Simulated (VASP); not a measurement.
A run of VASP 6.6.1 is set up as follows.

The input POSCAR:

```
Ba2CrMoF6
1.0
    0.0000000000      4.2032727200      4.2032727200
    4.2032727200      0.0000000000      4.2032727200
    4.2032727200      4.2032727200      0.0000000000
Cr F Mo Ba
1 6 1 2
Direct
    0.0000000000      0.0000000000      0.0000000000
    0.7357000000      0.2643000000      0.2643000000
    0.2643000000      0.7357000000      0.2643000000
    0.2643000000      0.7357000000      0.7357000000
    0.7357000000      0.2643000000      0.7357000000
    0.2643000000      0.2643000000      0.7357000000
    0.7357000000      0.7357000000      0.2643000000
    0.5000000000      0.5000000000      0.5000000000
    0.2500000000      0.2500000000      0.2500000000
    0.7500000000      0.7500000000      0.7500000000
```

File INCAR.step1:

```
ALGO = Normal
EDIFF = 1E-4
ENCUT = 520
GGA = PE
ISMEAR = 1
LASPH = True
LCHARG = False
LREAL = False
LWAVE = True
NBANDS = 55
NELM = 60
PREC = Accurate
SIGMA = 0.1476
```

The input INCAR.step2:

```
ALGO = Normal
EDIFF = 1E-6
ENCUT = 520
ISIF = 2
ISMEAR = 1
ISTART = 1
LASPH = True
LCHARG = True
LELF = True
LMIXTAU = True
LREAL = False
LVHAR = True
LWAVE = False
METAGGA = R2SCAN
NBANDS = 55
NELM = 60
PREC = Accurate
SIGMA = 0.1476
```

File KPOINTS:

```
k-points
0
Gamma
  7 7 7
```

Potentials or basis: VASP PAW PBE potentials, release 64 (Cr_pv, F, Mo_sv, Ba_sv).

Run with:

```sh
$ cat potpaw_PBE.64/Cr_pv/POTCAR potpaw_PBE.64/F/POTCAR potpaw_PBE.64/Mo_sv/POTCAR potpaw_PBE.64/Ba_sv/POTCAR > POTCAR
$ cp INCAR.step1 INCAR
$ mpirun -np 1 vasp_std > vasp.out
$ cp INCAR.step2 INCAR
$ mpirun -np 1 vasp_std > vasp.out
```

**Question.** What does it give for the band gap on the k mesh?

**Answer.** Zero (bands 44 and 45 overlap by 0.49 eV).

**Question.** Estimate the largest force.

**Answer.** 3.337 eV/Å.

**Question.** What does it give for the pressure?

**Answer.** 9.4 GPa.

Forces on the atoms (eV/Å):
```
Cr   0.000  0.000  0.000
F   -3.337  0.000  0.000
F    0.000 -3.337  0.000
F    3.337  0.000  0.000
F    0.000  3.337  0.000
F    0.000  0.000 -3.337
F    0.000  0.000  3.337
Mo   0.000  0.000  0.000
Ba   0.000  0.000  0.000
Ba   0.000  0.000  0.000
```

Caveat: the cell stands under pressure; the PAW data sets were made with another functional, which shifts forces and pressure a little; spin-orbit coupling is left out, which moves the levels of the heavy elements; the run has no spin polarisation; semilocal functionals often make such compounds metallic where correlation or magnetic order opens a gap, which also shifts bond lengths. Spin polarisation is off, so any magnetic state and its effect on volume and gap are missing.

Time and hardware: the r2SCAN single point behind this (10 atoms in its input) took 6.4 min (wall time) on one MPI rank of Intel Xeon 6975P-C (Granite Rapids). The host was shared with other jobs, which can slow a run.
